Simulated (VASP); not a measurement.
# F (Fm-3m) in VASP: single point with PBE

Aim: the single point of F with PBE.

Everything below comes from runs of VASP 6.6.1. Logs are shortened: lines on timing, memory, paths and dates and some standing lists are left out, and cuts for length are marked.

## Step 1: The cell of the first run

Symmetry: Fm-3m, No. 225, cubic system. Conventional cell: a = 3.308 Å, b = 3.308 Å, c = 3.308 Å, α = 90.00°, β = 90.00°, γ = 90.00°. F (site symmetry m-3m) has 12 F at 2.34 Å within 3.1 Å.

## Step 2: Single point, PBE

INCAR reads:

```
SYSTEM = F
PREC = Accurate ; ENCUT = 600
EDIFF = 1E-6 ; ISMEAR = -1
SIGMA = 0.08 ; LREAL = .FALSE.
LASPH = .TRUE. ; NELM = 120
ALGO = Normal ; ISIF = 2
LWAVE = .FALSE. ; LCHARG = .TRUE.
GGA = PE ; LELF = .TRUE.
LVHAR = .TRUE. ; NBANDS = 10
GGA_COMPAT = .FALSE.
```

KPOINTS reads:

```
regular mesh
0
G
  18 18 18
  0 0 0
```

POSCAR reads:

```
F
1.0
    0.0000000000      1.6539410142      1.6539410142
    1.6539410142      0.0000000000      1.6539410142
    1.6539410142      1.6539410142      0.0000000000
F
1
Direct
    0.0000000000      0.0000000000      0.0000000000
```

Potentials or basis: VASP PAW PBE potentials, release 64 (F).

Started as:

```sh
$ cat potpaw_PBE.64/F/POTCAR > POTCAR
$ mpirun -np 1 vasp_std > vasp.out
```

OUTCAR:

```text
SYSTEM = F
   PREC = Accurate
   ENCUT = 600
   EDIFF = 1E-6
   ISMEAR = -1
   LREAL = .FALSE.
   LASPH = .TRUE.
   NELM = 120
   ISIF = 2
   GGA = PE

 ion  position               nearest neighbor table
   1  0.000  0.000  0.000-

  LATTYP: Found a face centered cubic cell.
 ALAT       =     3.3078820284

  Lattice vectors:

 A1 = (   0.0000000000,   1.6539410142,   1.6539410142)
 A2 = (   1.6539410142,   0.0000000000,   1.6539410142)
 A3 = (   1.6539410142,   1.6539410142,   0.0000000000)

Analysis of symmetry for initial positions (statically):
=====================================================================
 Subroutine PRICEL returns:
 Original cell was already a primitive cell.

 Routine SETGRP: Setting up the symmetry group for a
 face centered cubic supercell.

 Subroutine GETGRP returns: Found 48 space group operations
 (whereof 48 operations were pure point group operations)
 out of a pool of 48 trial point group operations.

The static configuration has the point symmetry O_h .

Analysis of symmetry for dynamics (positions and initial velocities):
=====================================================================
 Subroutine PRICEL returns:
 Original cell was already a primitive cell.

 Routine SETGRP: Setting up the symmetry group for a
 face centered cubic supercell.

 Subroutine GETGRP returns: Found 48 space group operations
 (whereof 48 operations were pure point group operations)
 out of a pool of 48 trial point group operations.

The dynamic configuration has the point symmetry O_h .

 Subroutine INISYM returns: Found 48 space group operations
 (whereof 48 operations are pure point group operations),
 and found     1 'primitive' translations

----------------------------------------------------------------------------------------

                                     Primitive cell

  volume of cell :       9.0488

  direct lattice vectors                    reciprocal lattice vectors
     0.000000000  1.653941014  1.653941014    -0.302308242  0.302308242  0.302308242
     1.653941014  0.000000000  1.653941014     0.302308242 -0.302308242  0.302308242
     1.653941014  1.653941014  0.000000000     0.302308242  0.302308242 -0.302308242

  length of vectors
     2.339025814  2.339025814  2.339025814     0.523613234  0.523613234  0.523613234

  position of ions in fractional coordinates (direct lattice)
     0.000000000  0.000000000  0.000000000

  ion indices of the primitive-cell ions
   primitive index   ion index
                 1           1

----------------------------------------------------------------------------------------

 KPOINTS: regular mesh

Automatic generation of k-mesh.
 Grid dimensions read from file:
 generate k-points for:   18   18   18

 Generating k-lattice:

  Cartesian coordinates                     Fractional coordinates (reciprocal lattice)
    -0.016794902  0.016794902  0.016794902     0.055555556  0.000000000  0.000000000
     0.016794902 -0.016794902  0.016794902     0.000000000  0.055555556  0.000000000
     0.016794902  0.016794902 -0.016794902     0.000000000  0.000000000  0.055555556

  Length of vectors
     0.029089624  0.029089624  0.029089624

  Shift w.r.t. Gamma in fractional coordinates (k-lattice)
     0.000000000  0.000000000  0.000000000

 Subroutine IBZKPT returns following result:
 ===========================================

 Found    195 irreducible k-points:

 Following reciprocal coordinates:
            Coordinates               Weight
  0.000000  0.000000  0.000000      1.000000
  0.055556  0.000000  0.000000      8.000000
  0.111111  0.000000  0.000000      8.000000
  0.166667  0.000000  0.000000      8.000000
  0.222222  0.000000  0.000000      8.000000
  0.277778  0.000000  0.000000      8.000000
[... 16 lines left out ...]
 -0.277778  0.055556  0.000000     24.000000
 -0.222222  0.055556  0.000000     24.000000
 [... further k-points ...]
   k-points           NKPTS =    195   k-points in BZ     NKDIM =    195   number of bands    NBANDS=     10
   number of dos      NEDOS =    301   number of ions     NIONS =      1
   total plane-waves  NPLWV =   8000
   dimension x,y,z NGX =    20 NGY =   20 NGZ =   20
   dimension x,y,z NGXF=    40 NGYF=   40 NGZF=   40
   ions per type =               1
   NGX,Y,Z   is equivalent  to a cutoff of  14.21, 14.21, 14.21 a.u.
   NGXF,Y,Z  is equivalent  to a cutoff of  28.43, 28.43, 28.43 a.u.
 SYSTEM =  F
   PREC   = accura    normal or accurate (medium, high low for compatibility)
   ISTART =      0    job   : 0-new  1-cont  2-samecut
   ICHARG =      2    charge: 1-file 2-atom 10-const
   ISPIN  =      1    spin polarized calculation?
   LNONCOLLINEAR =      F non collinear calculations
   LSORBIT =      F    spin-orbit coupling
   LASPH  =      T    aspherical Exc in radial PAW
   ENCUT  =  600.0 eV  44.10 Ry    6.64 a.u.   4.67  4.67  4.67*2*pi/ulx,y,z
   NELM   =    120;   NELMIN=  2; NELMDL= -5     # of ELM steps
   EDIFF  = 0.1E-05   stopping-criterion for ELM
   LREAL  =      F    real-space projection
   EDIFFG = 0.1E-04   stopping-criterion for IOM
   NSW    =      0    number of steps for IOM
   IBRION =     -1    ionic relax: 0-MD 1-quasi-New 2-CG
   NFREE  =      0    steps in history (QN), initial steepest desc. (CG)
   ISIF   =      2    stress and relaxation
   ISYM   =      2    0-nonsym 1-usesym 2-fastsym
   POTIM  = 0.5000    time-step for ionic-motion
   TEBEG  =    0.0;   TEEND  =   0.0 temperature during run
   PSTRESS=    0.0 pullay stress
   NELECT =       7.0000    total number of electrons
   NUPDOWN=      -1.0000    fix difference up-down
   EMIN   =  10.00;   EMAX   =-10.00  energy-range for DOS
   EFERMI =   0.00;   METHOD = LEGACY
   ISMEAR =    -1;   SIGMA  =   0.08  broadening in eV -4-tet -1-fermi 0-gaus
   EFERMI_NEDOS =   21; number of points for ismear=-14 and -15
   IALGO  =     38    algorithm
   IMIX   =      4    mixing-type and parameters
     AMIX     =   0.40;   BMIX     =  1.00
     AMIX_MAG =   1.60;   BMIX_MAG =  1.00
  volume/ion in A,a.u.               =       9.05        61.06
  Fermi-wavevector in a.u.,A,eV,Ry     =   1.502833  2.839943 30.728869  2.258508
  Thomas-Fermi vector in A             =   2.614022
   LORBIT       =      0    0 simple, 1 ext, 2 COOP (PROOUT), +10 PAW based schemes
   GGA     = PE    functional components
   LHFCALC =     F    Hartree Fock is set to
   AEXX    =    0.0000 exact exchange contribution
   IVDW    =     0    specifies the selected vdW correction
   LEPSILON=     F    determine dielectric tensor
   LRPA    =     F    only Hartree local field effects (RPA)
 non-spin polarized calculation
  energy-cutoff  :      600.00
  volume of cell :        9.05
 maximum number of plane-waves:       313
   NGX =  9   NGY =  9   NGZ =  9

 number of electron       7.0000001 magnetization

 Free energy of the ion-electron system (eV)
  ---------------------------------------------------
  ext. energy  EPLUGINS =         0.00000000
  ---------------------------------------------------
  free energy    TOTEN  =        -0.77051241 eV

  energy without entropy =       -0.72271132  energy(sigma->0) =       -0.74661186

 E-fermi :  -2.4556     XC(G=0): -10.9344

 val. band max:       -2.4618494977   @ k =  -0.2778   0.2778   0.0000
 cond. band min:      -2.4552109159   @ k =   0.3333   0.1111   0.0556
 fundamental gap:      0.0066385818
 Fermi energy:        -2.4555964712

 k-point     1 :       0.0000    0.0000    0.0000
  band No.  band energies     occupation
      1     -24.8314      2.00000
      2      -1.8187      0.00070
      3      -1.8187      0.00070
      4      -1.8187      0.00070
      5      12.3621      0.00000
      6      34.1295      0.00000
      7      34.1295      0.00000
      8      34.1295      0.00000
      9      38.3817      0.00000
     10      45.0878      0.00000

 k-point     2 :       0.0556    0.0000    0.0000
  band No.  band energies     occupation
      1     -24.7796      2.00000
      2      -1.9978      0.00652
      3      -1.8340      0.00084
      4      -1.8340      0.00084
      5      12.5469      0.00000
      6      32.8576      0.00000
      7      34.1991      0.00000
      8      34.1991      0.00000
      9      39.6594      0.00000
     10      43.1967      0.00000

 k-point     3 :       0.1111    0.0000    0.0000
  band No.  band energies     occupation
      1     -24.6279      2.00000
      2      -2.4992      1.26590
      3      -1.8775      0.00145
      4      -1.8775      0.00145
      5      13.0669      0.00000
      6      30.7113      0.00000
      7      34.3452      0.00000
      8      34.3452      0.00000
      9      40.8581      0.00000
     10      41.6259      0.00000

 k-point     4 :       0.1667    0.0000    0.0000
  band No.  band energies     occupation
      1     -24.3873      2.00000
      2      -3.2355      1.99988
      3      -1.9433      0.00331
      4      -1.9433      0.00331
      5      13.8379      0.00000
      6      28.6030      0.00000
      7      34.3748      0.00000
      8      34.3748      0.00000
      9      40.0069      0.00000
     10      40.7294      0.00000
[... 222 lines left out ...]
 k-point    22 :      -0.3333    0.0556    0.0000
  band No.  band energies     occupation
      1     -23.2359      2.00000
      2      -6.0311      2.00000
      3      -2.3814      0.56710
      4      -2.1666      0.05255
      5      17.1934      0.00000
      6      23.1191      0.00000
      7      31.3909      0.00000
      8      32.8565      0.00000
      9      38.5789      0.00000
     10      42.1866      0.00000

 k-point    23 :      -0.2778    0.0556    0.0000
  band No.  band energies     occupation
      1     -23.5738      2.00000
      2      -5.2675      2.00000
      3      -2.3136      0.28979
      4      -2.0802      0.01815
      5      16.2010      0.00000
      6      24.5066      0.00000
      7      31.9177      0.00000
      8      33.5718      0.00000
      9      39.0870      0.00000
     10      40.5159      0.00000

 k-point    24 :      -0.2222    0.0556    0.0000
  band No.  band energies     occupation
      1     -23.9255      2.00000
      2      -4.4115      2.00000
      3      -2.2248      0.10585
      4      -1.9934      0.00617
      5      15.2051      0.00000
      6      26.0878      0.00000
      7      32.5453      0.00000
      8      34.3598      0.00000
      9      39.2718      0.00000
     10      39.6964      0.00000

 [... further k-points ...]

------------------------ aborting loop because EDIFF is reached ----------------------------------------

  FORCE on cell =-STRESS in cart. coord.  units (eV):
  Direction    XX          YY          ZZ          XY          YZ          ZX
  --------------------------------------------------------------------------------------
  -------------------------------------------------------------------------------------
  Total        0.4285762      0.4285762      0.4285762     -0.0000000      0.0000000      0.0000000
  in kB       75.8837110     75.8837110     75.8837110     -0.0000000      0.0000000      0.0000000
  external PRESSURE =      75.8837110 kB  Pullay stress =       0.0000000 kB

 VOLUME and BASIS-vectors are now :
 -----------------------------------------------------------------------------
  energy-cutoff  :      600.00
  volume of cell :        9.05
      direct lattice vectors                 reciprocal lattice vectors
     0.000000000  1.653941014  1.653941014    -0.302308242  0.302308242  0.302308242
     1.653941014  0.000000000  1.653941014     0.302308242 -0.302308242  0.302308242
     1.653941014  1.653941014  0.000000000     0.302308242  0.302308242 -0.302308242

 POSITION                                       TOTAL-FORCE (eV/Angst)
 -----------------------------------------------------------------------------------
      0.00000      0.00000      0.00000         0.000000     -0.000000      0.000000
 -----------------------------------------------------------------------------------
    total drift:                                0.000000      0.000000      0.000000

  FREE ENERGIE OF THE ION-ELECTRON SYSTEM (eV)
  ---------------------------------------------------
  free  energy   TOTEN  =        -0.7705124075 eV

  energy  without entropy=       -0.7227113162  energy(sigma->0) =       -0.74661186
```

Run time: 27 s. Hardware: 1 thread of Intel Xeon (Emerald Rapids), shared host; peak memory 0.13 GiB.

What came out:

```
Free energy            : -0.7705 eV
Pressure               : 7.6 GPa
Band gap on the k mesh : zero (an odd number of electrons rules out a gap without spin polarisation)
```

Levels at points of the mesh, in eV from the Fermi level:
| k point | band 1 | band 2 | band 3 | band 4 | band 5 | band 6 | band 7 | band 8 | band 9 |
| --- | --- | --- | --- | --- | --- | --- | --- | --- | --- |
| (0.00, 0.00, 0.00) | -22.38 | 0.64 | 0.64 | 0.64 | 14.82 | 36.59 | 36.59 | 36.59 | 40.84 |
| (0.50, 0.00, 0.00) | -20.33 | -4.63 | 0.16 | 0.16 | 21.54 | 23.17 | 34.33 | 34.33 | 39.18 |
| (0.50, 0.50, 0.00) | -19.70 | -3.97 | -0.90 | -0.90 | 19.42 | 24.90 | 26.98 | 38.16 | 38.16 |

Caveat: the cell stands under pressure; the nearest neighbours stand farther apart than a usual bond; an odd number of electrons without spin polarisation forces a metal; a magnetic or distorted state may lie lower.
